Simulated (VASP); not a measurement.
# ScGa3N2 (Cmmm) in VASP: single point with PBE

Aim: the single point of ScGa3N2 with PBE.

Program: VASP 6.6.1. These are calculated values, not measurements. Logs are shortened: lines on timing, memory, paths and dates and some standing lists are left out, and cuts for length are marked.

### 1 The cell of the first run

Symmetry: Cmmm, No. 65, orthorhombic system. Conventional cell: a = 5.448 Å, b = 10.970 Å, c = 2.987 Å, α = 90.00°, β = 90.00°, γ = 90.00°. Sc (site symmetry mmm) has 2 Sc at 2.99 Å and 10 Ga at 3.11 to 3.53 Å and 8 N at 3.41 Å within 3.9 Å. Within 3.0 Å of Ga (site symmetry m2m) lie 4 N at 2.08 Å and 6 Ga at 2.70 to 2.99 Å. Within 3.6 Å of Ga (site symmetry mmm) lie 6 Ga at 2.70 to 2.99 Å and 4 N at 3.06 Å and 4 Sc at 3.11 Å. N (site symmetry 2/m) has 4 Ga at 2.08 Å and 2 N at 2.72 Å within 2.8 Å.

The cell was generated, and may not be a known phase.

### 2 Single point, PBE

Contents of INCAR:

```
  ALGO = Normal
  EDIFF = 1E-6
  ENCUT = 600
  GGA = PE
  GGA_COMPAT = F
  ISIF = 2
  ISMEAR = 0
  LASPH = T
  LCHARG = F
  LREAL = F
  LWAVE = F
  NBANDS = 39
  NELM = 120
  PREC = Accurate
  SIGMA = 0.15
```

Contents of KPOINTS:

```
k-points
0
Gamma
  3 3 3
```

Contents of POSCAR:

```
ScGa3N2
1.0
    2.7238190441     -5.4852488724      0.0000000000
    2.7238190441      5.4852488724      0.0000000000
    0.0000000000      0.0000000000      2.9866694905
Sc Ga N
1 3 2
Direct
    0.5000000000      0.5000000000      0.0000000000
    0.2049152082      0.7950847918      0.0000000000
    0.7950847918      0.2049152082      0.0000000000
    0.0000000000      0.0000000000      0.5000000000
    0.0000000000      0.5000000000      0.5000000000
    0.5000000000      0.0000000000      0.5000000000
```

Potentials or basis: VASP PAW PBE potentials, release 64 (Sc_sv, Ga_d, N).

Run with:

```
$ cat potpaw_PBE.64/Sc_sv/POTCAR potpaw_PBE.64/Ga_d/POTCAR potpaw_PBE.64/N/POTCAR > POTCAR
$ mpirun -np 1 vasp_std > vasp.out
```

OUTCAR:

```text
EDIFF = 1E-6
   ENCUT = 600
   GGA = PE
   ISIF = 2
   ISMEAR = 0
   LASPH = T
   LREAL = F
   NELM = 120
   PREC = Accurate

 ion  position               nearest neighbor table
   1  0.500  0.500  0.000-   4 3.11   4 3.11   4 3.11   4 3.11
   2  0.205  0.795  0.000-   5 2.08   6 2.08   5 2.08   6 2.08   4 2.70   4 2.70   3 2.90   3 2.90

   3  0.795  0.205  0.000-   5 2.08   6 2.08   5 2.08   6 2.08   4 2.70   4 2.70   2 2.90   2 2.90

   4  0.000  0.000  0.500-   2 2.70   3 2.70   2 2.70   3 2.70   1 3.11   1 3.11   1 3.11   1 3.11

   5  0.000  0.500  0.500-   2 2.08   3 2.08   2 2.08   3 2.08
   6  0.500  0.000  0.500-   2 2.08   3 2.08   2 2.08   3 2.08

  LATTYP: Found a base centered orthorhombic cell.
 ALAT       =     5.4476380882
 B/A-ratio  =     2.0138081068
 C/A-ratio  =     0.5482503504

  Lattice vectors:

 A1 = (   2.7238190441,  -5.4852488724,   0.0000000000)
 A2 = (   2.7238190441,   5.4852488724,   0.0000000000)
 A3 = (   0.0000000000,   0.0000000000,   2.9866694905)

Analysis of symmetry for initial positions (statically):
=====================================================================
 Subroutine PRICEL returns:
 Original cell was already a primitive cell.

 Routine SETGRP: Setting up the symmetry group for a
 base centered orthorhombic supercell.

 Subroutine GETGRP returns: Found  8 space group operations
 (whereof  8 operations were pure point group operations)
 out of a pool of  8 trial point group operations.

The static configuration has the point symmetry D_2h.

Analysis of symmetry for dynamics (positions and initial velocities):
=====================================================================
 Subroutine PRICEL returns:
 Original cell was already a primitive cell.

 Routine SETGRP: Setting up the symmetry group for a
 base centered orthorhombic supercell.

 Subroutine GETGRP returns: Found  8 space group operations
 (whereof  8 operations were pure point group operations)
 out of a pool of  8 trial point group operations.

The dynamic configuration has the point symmetry D_2h.

 Subroutine INISYM returns: Found  8 space group operations
 (whereof  8 operations are pure point group operations),
 and found     1 'primitive' translations

----------------------------------------------------------------------------------------

                                     Primitive cell

  volume of cell :      89.2466

  direct lattice vectors                    reciprocal lattice vectors
     2.723819044 -5.485248872  0.000000000     0.183565792 -0.091153567  0.000000000
     2.723819044  5.485248872  0.000000000     0.183565792  0.091153567  0.000000000
     0.000000000  0.000000000  2.986669491     0.000000000  0.000000000  0.334821112

  length of vectors
     6.124307747  6.124307747  2.986669491     0.204952123  0.204952123  0.334821112

  position of ions in fractional coordinates (direct lattice)
     0.500000000  0.500000000  0.000000000
     0.204915208  0.795084792  0.000000000
     0.795084792  0.204915208  0.000000000
     0.000000000  0.000000000  0.500000000
     0.000000000  0.500000000  0.500000000
     0.500000000  0.000000000  0.500000000

  ion indices of the primitive-cell ions
   primitive index   ion index
                 1           1
                 2           2
                 3           3
                 4           4
                 5           5
                 6           6

----------------------------------------------------------------------------------------

 KPOINTS: k-points

Automatic generation of k-mesh.
 Grid dimensions read from file:
 generate k-points for:    3    3    3

 Generating k-lattice:

  Cartesian coordinates                     Fractional coordinates (reciprocal lattice)
     0.061188597 -0.030384522  0.000000000     0.333333333 -0.000000000  0.000000000
     0.061188597  0.030384522  0.000000000    -0.000000000  0.333333333  0.000000000
     0.000000000  0.000000000  0.111607037     0.000000000  0.000000000  0.333333333

  Length of vectors
     0.068317374  0.068317374  0.111607037

  Shift w.r.t. Gamma in fractional coordinates (k-lattice)
     0.000000000  0.000000000  0.000000000

 Subroutine IBZKPT returns following result:
 ===========================================

 Found      8 irreducible k-points:

 Following reciprocal coordinates:
            Coordinates               Weight
  0.000000  0.000000  0.000000      1.000000
  0.333333  0.000000  0.000000      4.000000
  0.333333  0.333333  0.000000      2.000000
 -0.333333  0.333333  0.000000      2.000000
  0.000000  0.000000  0.333333      2.000000
  0.333333  0.000000  0.333333      8.000000
  0.333333  0.333333  0.333333      4.000000
 -0.333333  0.333333  0.333333      4.000000
   k-points           NKPTS =      8   k-points in BZ     NKDIM =      8   number of bands    NBANDS=     39
   number of dos      NEDOS =    301   number of ions     NIONS =      6
   total plane-waves  NPLWV =  60000
   dimension x,y,z NGX =    50 NGY =   50 NGZ =   24
   dimension x,y,z NGXF=   100 NGYF=  100 NGZF=   48
   ions per type =               1   3   2
   NGX,Y,Z   is equivalent  to a cutoff of  13.57, 13.57, 13.36 a.u.
   NGXF,Y,Z  is equivalent  to a cutoff of  27.15, 27.15, 26.72 a.u.
 SYSTEM =  unknown system
   PREC   = accura    normal or accurate (medium, high low for compatibility)
   ISTART =      0    job   : 0-new  1-cont  2-samecut
   ICHARG =      2    charge: 1-file 2-atom 10-const
   ISPIN  =      1    spin polarized calculation?
   LNONCOLLINEAR =      F non collinear calculations
   LSORBIT =      F    spin-orbit coupling
   LASPH  =      T    aspherical Exc in radial PAW
   ENCUT  =  600.0 eV  44.10 Ry    6.64 a.u.  12.23 12.23  5.97*2*pi/ulx,y,z
   NELM   =    120;   NELMIN=  2; NELMDL= -5     # of ELM steps
   EDIFF  = 0.1E-05   stopping-criterion for ELM
   LREAL  =      F    real-space projection
   EDIFFG = 0.1E-04   stopping-criterion for IOM
   NSW    =      0    number of steps for IOM
   IBRION =     -1    ionic relax: 0-MD 1-quasi-New 2-CG
   NFREE  =      0    steps in history (QN), initial steepest desc. (CG)
   ISIF   =      2    stress and relaxation
   ISYM   =      2    0-nonsym 1-usesym 2-fastsym
   POTIM  = 0.5000    time-step for ionic-motion
   TEBEG  =    0.0;   TEEND  =   0.0 temperature during run
   PSTRESS=    0.0 pullay stress
   NELECT =      60.0000    total number of electrons
   NUPDOWN=      -1.0000    fix difference up-down
   EMIN   =  10.00;   EMAX   =-10.00  energy-range for DOS
   EFERMI =   0.00;   METHOD = LEGACY
   ISMEAR =     0;   SIGMA  =   0.15  broadening in eV -4-tet -1-fermi 0-gaus
   EFERMI_NEDOS =   21; number of points for ismear=-14 and -15
   IALGO  =     38    algorithm
   IMIX   =      4    mixing-type and parameters
     AMIX     =   0.40;   BMIX     =  1.00
     AMIX_MAG =   1.60;   BMIX_MAG =  1.00
  volume/ion in A,a.u.               =      14.87       100.38
  Fermi-wavevector in a.u.,A,eV,Ry     =   1.434150  2.710151 27.984287  2.056787
  Thomas-Fermi vector in A             =   2.553590
   LORBIT       =      0    0 simple, 1 ext, 2 COOP (PROOUT), +10 PAW based schemes
   GGA     = PE    functional components
   LHFCALC =     F    Hartree Fock is set to
   AEXX    =    0.0000 exact exchange contribution
   IVDW    =     0    specifies the selected vdW correction
   LEPSILON=     F    determine dielectric tensor
   LRPA    =     F    only Hartree local field effects (RPA)
 non-spin polarized calculation
 Gauss-broadening in eV      SIGMA  =   0.15
  energy-cutoff  :      600.00
  volume of cell :       89.25
 maximum number of plane-waves:      2996
 NGX is ok and might be reduce to    50

 number of electron      59.9999990 magnetization

 Free energy of the ion-electron system (eV)
  ---------------------------------------------------
  ext. energy  EPLUGINS =         0.00000000
  ---------------------------------------------------
  free energy    TOTEN  =       -28.79341192 eV

  energy without entropy =      -28.75634945  energy(sigma->0) =      -28.77488068

 E-fermi :   5.6221     XC(G=0): -11.1094

 val. band max:        5.5567021616   @ k =   0.3333   0.3333   0.0000
 cond. band min:       5.6760097223   @ k =   0.3333   0.3333   0.3333
 fundamental gap:      0.1193075608
 Fermi energy:         5.6221364872

 k-point     1 :       0.0000    0.0000    0.0000
  band No.  band energies     occupation
      1     -44.5228      2.00000
      2     -23.3786      2.00000
      3     -23.0783      2.00000
      4     -22.7461      2.00000
      5     -10.8907      2.00000
      6      -9.5033      2.00000
[... 31 lines left out ...]
     38      11.1171      0.00000
     39      11.1840      0.00000

 k-point     2 :       0.3333    0.0000    0.0000
  band No.  band energies     occupation
      1     -44.5228      2.00000
      2     -23.3788      2.00000
      3     -23.0795      2.00000
      4     -22.7461      2.00000
      5     -10.5685      2.00000
      6      -9.8855      2.00000
[... 31 lines left out ...]
     38      10.2504      0.00000
     39      11.9658      0.00000

 k-point     3 :       0.3333    0.3333    0.0000
  band No.  band energies     occupation
      1     -44.5228      2.00000
      2     -23.3790      2.00000
      3     -23.0796      2.00000
      4     -22.7461      2.00000
      5     -10.5455      2.00000
      6      -9.8952      2.00000
[... 31 lines left out ...]
     38      10.9314      0.00000
     39      10.9661      0.00000

 k-point     4 :      -0.3333    0.3333    0.0000
  band No.  band energies     occupation
      1     -44.5228      2.00000
      2     -23.3790      2.00000
      3     -23.0783      2.00000
      4     -22.7461      2.00000
      5     -10.8612      2.00000
      6      -9.5029      2.00000
[... 31 lines left out ...]
     38      10.3674      0.00000
     39      11.4886      0.00000

 k-point     5 :       0.0000    0.0000    0.3333
  band No.  band energies     occupation
      1     -44.4820      2.00000
      2     -23.3412      2.00000
      3     -23.0902      2.00000
      4     -23.0381      2.00000
      5     -10.1398      2.00000
      6      -9.9689      2.00000
[... 31 lines left out ...]
     38       9.0591      0.00000
     39      10.3188      0.00000

 k-point     6 :       0.3333    0.0000    0.3333
  band No.  band energies     occupation
      1     -44.4820      2.00000
      2     -23.3413      2.00000
      3     -23.0900      2.00000
      4     -23.0386      2.00000
      5     -10.1025      2.00000
      6     -10.0172      2.00000
[... 31 lines left out ...]
     38       9.8174      0.00000
     39      11.0085      0.00000

 k-point     7 :       0.3333    0.3333    0.3333
  band No.  band energies     occupation
      1     -44.4820      2.00000
      2     -23.3414      2.00000
      3     -23.0899      2.00000
      4     -23.0386      2.00000
      5     -10.0981      2.00000
      6     -10.0159      2.00000
[... 31 lines left out ...]
     38       9.9209      0.00000
     39      10.4613      0.00000

 k-point     8 :      -0.3333    0.3333    0.3333
  band No.  band energies     occupation
      1     -44.4820      2.00000
      2     -23.3415      2.00000
      3     -23.0901      2.00000
      4     -23.0381      2.00000
      5     -10.1343      2.00000
      6      -9.9613      2.00000
[... 31 lines left out ...]
     38       9.5244      0.00000
     39      10.2302      0.00000

------------------------ aborting loop because EDIFF is reached ----------------------------------------

  FORCE on cell =-STRESS in cart. coord.  units (eV):
  Direction    XX          YY          ZZ          XY          YZ          ZX
  --------------------------------------------------------------------------------------
  -------------------------------------------------------------------------------------
  Total       -0.0802351      0.1743924      0.1785710      0.0000000      0.0000000      0.0000000
  in kB       -1.4404002      3.1307348      3.2057503      0.0000000      0.0000000      0.0000000
  external PRESSURE =       1.6320283 kB  Pullay stress =       0.0000000 kB

 VOLUME and BASIS-vectors are now :
 -----------------------------------------------------------------------------
  energy-cutoff  :      600.00
  volume of cell :       89.25
      direct lattice vectors                 reciprocal lattice vectors
     2.723819044 -5.485248872  0.000000000     0.183565792 -0.091153567  0.000000000
     2.723819044  5.485248872  0.000000000     0.183565792  0.091153567  0.000000000
     0.000000000  0.000000000  2.986669491     0.000000000  0.000000000  0.334821112

 POSITION                                       TOTAL-FORCE (eV/Angst)
 -----------------------------------------------------------------------------------
      2.72382      0.00000      0.00000         0.000000     -0.000000      0.000000
      2.72382      3.23723      0.00000         0.000000      0.018585      0.000000
      2.72382     -3.23723      0.00000         0.000000     -0.018585      0.000000
      0.00000      0.00000      1.49333         0.000000      0.000000      0.000000
      1.36191      2.74262      1.49333         0.000000      0.000000      0.000000
      1.36191     -2.74262      1.49333        -0.000000      0.000000      0.000000
 -----------------------------------------------------------------------------------
    total drift:                               -0.000000     -0.000000     -0.000000

  FREE ENERGIE OF THE ION-ELECTRON SYSTEM (eV)
  ---------------------------------------------------
  free  energy   TOTEN  =       -28.7934119169 eV

  energy  without entropy=      -28.7563494485  energy(sigma->0) =      -28.77488068
```

Wall time 52 s (1 thread of Intel Xeon 8481C, shared host); peak memory 0.25 GiB.

Results:

* Free energy: -28.7934 eV
* Pressure: 0.2 GPa
* Largest force: 0.019 eV/Å
* Band gap on the k mesh: zero (bands 30 and 31 overlap by 0.55 eV)

Forces in eV/Å, atoms in the order of the input:
```
Sc   0.000  0.000  0.000
Ga   0.000  0.019  0.000
Ga   0.000 -0.019  0.000
Ga   0.000  0.000  0.000
N    0.000  0.000  0.000
N    0.000  0.000  0.000
```

Stress tensor (GPa, compression positive):
```
-0.14  0.00  0.00
 0.00  0.31  0.00
 0.00  0.00  0.32
```

Levels at points of the mesh, in eV from the Fermi level:
```
           k point  band 27  band 28  band 29  band 30  band 31  band 32  band 33  band 34
(0.00, 0.00, 0.00)    -1.18    -0.82    -0.74    -0.15     0.72     0.93     1.50     1.74
```

Caveat: the k points lie up to 0.70 Å⁻¹ apart, too coarse for converged energies and pressures of a metal.

The gap in the log of VASP goes by the Fermi energy; the results here count the filled bands.